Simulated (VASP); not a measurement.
# B5As2 (Fmmm) in VASP: single point with PBE

Aim: the single point of B5As2 with PBE.

All numbers are computed with VASP 6.6.1; they aren't measurements. Logs are shortened: lines on timing, memory, paths and dates and some standing lists are left out, and cuts for length are marked.

### Step 1. The cell of the first run

Symmetry: Fmmm, No. 69, orthorhombic system. Conventional cell: a = 5.058 Å, b = 7.872 Å, c = 9.196 Å, α = 90.00°, β = 90.00°, γ = 90.00°. B (site symmetry m) has 2 B at 1.65 to 2.25 Å and 1 As at 1.93 Å within 2.3 Å. Within 3.0 Å of B (site symmetry mmm) lie 4 B at 2.25 Å and 6 As at 2.77 to 2.80 Å. Within 2.6 Å of As (site symmetry m2m) lie 2 B at 1.93 Å and 1 As at 2.26 Å.

The cell was generated, and may not be a known phase.

### Step 2. Single point, PBE

The input, INCAR:

```
ALGO = Normal
EDIFF = 1E-6
ENCUT = 500
GGA = PE
GGA_COMPAT = False
ISIF = 2
ISMEAR = 0
LASPH = True
LCHARG = False
LREAL = False
LWAVE = False
NBANDS = 22
NELM = 120
PREC = Accurate
SIGMA = 0.2
```

The input, KPOINTS:

```
k-points
0
Gamma
  4 4 4
```

The input, POSCAR:

```
B5As2
1.0
    0.0000000000      4.5980424947      3.9357854077
    2.5289467524      0.0000000000      3.9357854077
    2.5289467524      4.5980424947      0.0000000000
B As
5 2
Direct
    0.6244454274      0.9597177408      0.0402822592
    0.3755545726      0.0402822592      0.9597177408
    0.0402822592      0.3755545726      0.6244454274
    0.9597177408      0.6244454274      0.3755545726
    0.0000000000      0.0000000000      0.0000000000
    0.6437134016      0.6437134016      0.3562865984
    0.3562865984      0.3562865984      0.6437134016
```

Potentials or basis: VASP PAW PBE potentials, release 64 (B, As).

The run is started by

```
$ cat potpaw_PBE.64/B/POTCAR potpaw_PBE.64/As/POTCAR > POTCAR
$ mpirun -np 1 vasp_std > vasp.out
```

OUTCAR:

```text
EDIFF = 1E-6
   ENCUT = 500
   GGA = PE
   ISIF = 2
   ISMEAR = 0
   LASPH = True
   LREAL = False
   NELM = 120
   PREC = Accurate

 ion  position               nearest neighbor table
   1  0.624  0.960  0.040-   2 1.65   6 1.93
   2  0.376  0.040  0.960-   1 1.65   7 1.93
   3  0.040  0.376  0.624-   4 1.65   7 1.93
   4  0.960  0.624  0.376-   3 1.65   6 1.93
   5  0.000  0.000  0.000-
   6  0.644  0.644  0.356-   1 1.93   4 1.93   7 2.26
   7  0.356  0.356  0.644-   2 1.93   3 1.93   6 2.26

  LATTYP: Found a face centered orthorhombic cell.
 ALAT       =     5.0578935048
 B/A-ratio  =     1.5562942968
 C/A-ratio  =     1.8181650089

  Lattice vectors:

 A1 = (   0.0000000000,   4.5980424947,   3.9357854077)
 A2 = (  -2.5289467524,   4.5980424947,   0.0000000000)
 A3 = (  -2.5289467524,   0.0000000000,   3.9357854077)

Analysis of symmetry for initial positions (statically):
=====================================================================
 Subroutine PRICEL returns:
 Original cell was already a primitive cell.

 Routine SETGRP: Setting up the symmetry group for a
 face centered orthorhombic supercell.

 Subroutine GETGRP returns: Found  8 space group operations
 (whereof  8 operations were pure point group operations)
 out of a pool of  8 trial point group operations.

The static configuration has the point symmetry D_2h.

Analysis of symmetry for dynamics (positions and initial velocities):
=====================================================================
 Subroutine PRICEL returns:
 Original cell was already a primitive cell.

 Routine SETGRP: Setting up the symmetry group for a
 face centered orthorhombic supercell.

 Subroutine GETGRP returns: Found  8 space group operations
 (whereof  8 operations were pure point group operations)
 out of a pool of  8 trial point group operations.

The dynamic configuration has the point symmetry D_2h.

 Subroutine INISYM returns: Found  8 space group operations
 (whereof  8 operations are pure point group operations),
 and found     1 'primitive' translations

----------------------------------------------------------------------------------------

                                     Primitive cell

  volume of cell :      91.5322

  direct lattice vectors                    reciprocal lattice vectors
     0.000000000  4.598042495  3.935785408    -0.197710766  0.108741927  0.127039447
     2.528946752  0.000000000  3.935785408     0.197710766 -0.108741927  0.127039447
     2.528946752  4.598042495  0.000000000     0.197710766  0.108741927 -0.127039447

  length of vectors
     6.052470699  4.678245232  5.247624840     0.258946664  0.258946664  0.258946664

  position of ions in fractional coordinates (direct lattice)
     0.624445427  0.959717741  0.040282259
     0.375554573  0.040282259  0.959717741
     0.040282259  0.375554573  0.624445427
     0.959717741  0.624445427  0.375554573
     0.000000000  0.000000000  0.000000000
     0.643713402  0.643713402  0.356286598
     0.356286598  0.356286598  0.643713402

  ion indices of the primitive-cell ions
   primitive index   ion index
                 1           1
                 2           2
                 3           3
                 4           4
                 5           5
                 6           6
                 7           7

----------------------------------------------------------------------------------------

 KPOINTS: k-points

Automatic generation of k-mesh.
 Grid dimensions read from file:
 generate k-points for:    4    4    4

 Generating k-lattice:

  Cartesian coordinates                     Fractional coordinates (reciprocal lattice)
    -0.049427692  0.027185482  0.031759862     0.250000000 -0.000000000 -0.000000000
     0.049427692 -0.027185482  0.031759862     0.000000000  0.250000000  0.000000000
     0.049427692  0.027185482 -0.031759862     0.000000000  0.000000000  0.250000000

  Length of vectors
     0.064736666  0.064736666  0.064736666

  Shift w.r.t. Gamma in fractional coordinates (k-lattice)
     0.000000000  0.000000000  0.000000000

 Subroutine IBZKPT returns following result:
 ===========================================

 Found     18 irreducible k-points:

 Following reciprocal coordinates:
            Coordinates               Weight
  0.000000  0.000000  0.000000      1.000000
  0.250000  0.000000  0.000000      8.000000
  0.500000  0.000000  0.000000      4.000000
  0.250000  0.250000  0.000000      2.000000
  0.500000  0.250000  0.000000      8.000000
 -0.250000  0.250000  0.000000      4.000000
[... 10 lines left out ...]
 -0.250000  0.250000  0.500000      2.000000
  0.000000  0.500000  0.500000      1.000000
   k-points           NKPTS =     18   k-points in BZ     NKDIM =     18   number of bands    NBANDS=     22
   number of dos      NEDOS =    301   number of ions     NIONS =      7
   total plane-waves  NPLWV =  69120
   dimension x,y,z NGX =    48 NGY =   36 NGZ =   40
   dimension x,y,z NGXF=    96 NGYF=   72 NGZF=   80
   ions per type =               5   2
   NGX,Y,Z   is equivalent  to a cutoff of  13.18, 12.79, 12.67 a.u.
   NGXF,Y,Z  is equivalent  to a cutoff of  26.37, 25.59, 25.34 a.u.
 SYSTEM =  unknown system
   PREC   = accura    normal or accurate (medium, high low for compatibility)
   ISTART =      0    job   : 0-new  1-cont  2-samecut
   ICHARG =      2    charge: 1-file 2-atom 10-const
   ISPIN  =      1    spin polarized calculation?
   LNONCOLLINEAR =      F non collinear calculations
   LSORBIT =      F    spin-orbit coupling
   LASPH  =      T    aspherical Exc in radial PAW
   ENCUT  =  500.0 eV  36.75 Ry    6.06 a.u.  11.04  8.53  9.57*2*pi/ulx,y,z
   NELM   =    120;   NELMIN=  2; NELMDL= -5     # of ELM steps
   EDIFF  = 0.1E-05   stopping-criterion for ELM
   LREAL  =      F    real-space projection
   EDIFFG = 0.1E-04   stopping-criterion for IOM
   NSW    =      0    number of steps for IOM
   IBRION =     -1    ionic relax: 0-MD 1-quasi-New 2-CG
   NFREE  =      0    steps in history (QN), initial steepest desc. (CG)
   ISIF   =      2    stress and relaxation
   ISYM   =      2    0-nonsym 1-usesym 2-fastsym
   POTIM  = 0.5000    time-step for ionic-motion
   TEBEG  =    0.0;   TEEND  =   0.0 temperature during run
   PSTRESS=    0.0 pullay stress
   NELECT =      25.0000    total number of electrons
   NUPDOWN=      -1.0000    fix difference up-down
   EMIN   =  10.00;   EMAX   =-10.00  energy-range for DOS
   EFERMI =   0.00;   METHOD = LEGACY
   ISMEAR =     0;   SIGMA  =   0.20  broadening in eV -4-tet -1-fermi 0-gaus
   EFERMI_NEDOS =   21; number of points for ismear=-14 and -15
   IALGO  =     38    algorithm
   IMIX   =      4    mixing-type and parameters
     AMIX     =   0.40;   BMIX     =  1.00
     AMIX_MAG =   1.60;   BMIX_MAG =  1.00
  volume/ion in A,a.u.               =      13.08        88.24
  Fermi-wavevector in a.u.,A,eV,Ry     =   1.062177  2.007223 15.350359  1.128220
  Thomas-Fermi vector in A             =   2.197618
   LORBIT       =      0    0 simple, 1 ext, 2 COOP (PROOUT), +10 PAW based schemes
   GGA     = PE    functional components
   LHFCALC =     F    Hartree Fock is set to
   AEXX    =    0.0000 exact exchange contribution
   IVDW    =     0    specifies the selected vdW correction
   LEPSILON=     F    determine dielectric tensor
   LRPA    =     F    only Hartree local field effects (RPA)
 non-spin polarized calculation
 Gauss-broadening in eV      SIGMA  =   0.20
  energy-cutoff  :      500.00
  volume of cell :       91.53
 maximum number of plane-waves:      2343
 NGX is ok and might be reduce to    48

 number of electron      24.9999999 magnetization

 Free energy of the ion-electron system (eV)
  ---------------------------------------------------
  ext. energy  EPLUGINS =         0.00000000
  ---------------------------------------------------
  free energy    TOTEN  =       -33.00248191 eV

  energy without entropy =      -32.97572961  energy(sigma->0) =      -32.98910576

 E-fermi :   4.4351     XC(G=0): -10.1991

 val. band max:        4.3802574133   @ k =   0.5000   0.0000   0.0000
 cond. band min:       4.5403937133   @ k =  -0.2500   0.0000   0.2500
 fundamental gap:      0.1601363000
 Fermi energy:         4.4351488352

 k-point     1 :       0.0000    0.0000    0.0000
  band No.  band energies     occupation
      1     -10.6689      2.00000
      2      -5.6561      2.00000
      3      -3.8512      2.00000
      4      -3.0281      2.00000
      5      -2.2278      2.00000
      6      -1.7941      2.00000
[... 14 lines left out ...]
     21      10.9510      0.00000
     22      11.1685      0.00000

 k-point     2 :       0.2500    0.0000    0.0000
  band No.  band energies     occupation
      1     -10.2567      2.00000
      2      -6.7397      2.00000
      3      -4.1656      2.00000
      4      -3.1278      2.00000
      5      -2.7659      2.00000
      6      -1.9532      2.00000
[... 14 lines left out ...]
     21      10.2051      0.00000
     22      10.5310      0.00000

 k-point     3 :       0.5000    0.0000    0.0000
  band No.  band energies     occupation
      1      -9.5219      2.00000
      2      -7.9914      2.00000
      3      -4.1372      2.00000
      4      -3.8868      2.00000
      5      -2.8471      2.00000
      6      -2.6312      2.00000
[... 14 lines left out ...]
     21       9.5895      0.00000
     22       9.9310      0.00000
[... 326 lines left out ...]
 k-point    17 :      -0.2500    0.2500    0.5000
  band No.  band energies     occupation
      1      -9.8862      2.00000
      2      -6.9183      2.00000
      3      -5.8532      2.00000
      4      -3.3680      2.00000
      5      -1.9867      2.00000
      6      -0.8417      2.00000
[... 14 lines left out ...]
     21       9.4016      0.00000
     22      11.0610      0.00000

 k-point    18 :       0.0000    0.5000    0.5000
  band No.  band energies     occupation
      1      -8.6448      2.00000
      2      -8.5143      2.00000
      3      -5.5179      2.00000
      4      -4.3711      2.00000
      5      -2.4760      2.00000
      6      -1.2170      2.00000
[... 14 lines left out ...]
     21       9.5370      0.00000
     22      10.3722      0.00000

------------------------ aborting loop because EDIFF is reached ----------------------------------------

  FORCE on cell =-STRESS in cart. coord.  units (eV):
  Direction    XX          YY          ZZ          XY          YZ          ZX
  --------------------------------------------------------------------------------------
  -------------------------------------------------------------------------------------
  Total        0.0030342      0.4360796      0.5222200      0.0000000      0.0000000      0.0000000
  in kB        0.0531104      7.6331231      9.1409217      0.0000000      0.0000000      0.0000000
  external PRESSURE =       5.6090517 kB  Pullay stress =       0.0000000 kB

 VOLUME and BASIS-vectors are now :
 -----------------------------------------------------------------------------
  energy-cutoff  :      500.00
  volume of cell :       91.53
      direct lattice vectors                 reciprocal lattice vectors
     0.000000000  4.598042495  3.935785408    -0.197710766  0.108741927  0.127039447
     2.528946752  0.000000000  3.935785408     0.197710766 -0.108741927  0.127039447
     2.528946752  4.598042495  0.000000000     0.197710766  0.108741927 -0.127039447

 POSITION                                       TOTAL-FORCE (eV/Angst)
 -----------------------------------------------------------------------------------
      2.52895      3.05645      6.23493         0.000000     -0.077238      0.049546
      2.52895      6.13964      1.63664         0.000000      0.077238     -0.049546
      2.52895      3.05645      1.63664         0.000000     -0.077238     -0.049546
      2.52895      6.13964      6.23493         0.000000      0.077238      0.049546
      0.00000      0.00000      0.00000         0.000000     -0.000000      0.000000
      2.52895      4.59804      5.06704         0.000000     -0.000000      0.028659
      2.52895      4.59804      2.80454         0.000000     -0.000000     -0.028659
 -----------------------------------------------------------------------------------
    total drift:                                0.000000     -0.000000      0.000000

  FREE ENERGIE OF THE ION-ELECTRON SYSTEM (eV)
  ---------------------------------------------------
  free  energy   TOTEN  =       -33.0024819098 eV

  energy  without entropy=      -32.9757296104  energy(sigma->0) =      -32.98910576
```

Wall time 64 s (1 thread of Intel Xeon 8481C, shared host); peak memory 0.25 GiB.

What came out:

```
Free energy            : -33.0025 eV
Pressure               : 0.6 GPa
Largest force          : 0.092 eV/Å
Band gap on the k mesh : zero (an odd number of electrons rules out a gap without spin polarisation)
```

Forces on the atoms (eV/Å):
```
B    0.000 -0.077  0.050
B    0.000  0.077 -0.050
B    0.000 -0.077 -0.050
B    0.000  0.077  0.050
B    0.000  0.000  0.000
As   0.000  0.000  0.029
As   0.000  0.000 -0.029
```

Caveat: the k points lie up to 0.41 Å⁻¹ apart, too coarse for converged energies and pressures of a metal; an odd number of electrons without spin polarisation forces a metal; a magnetic or distorted state may lie lower.

The gap in the log of VASP goes by the Fermi energy; the results here count the filled bands.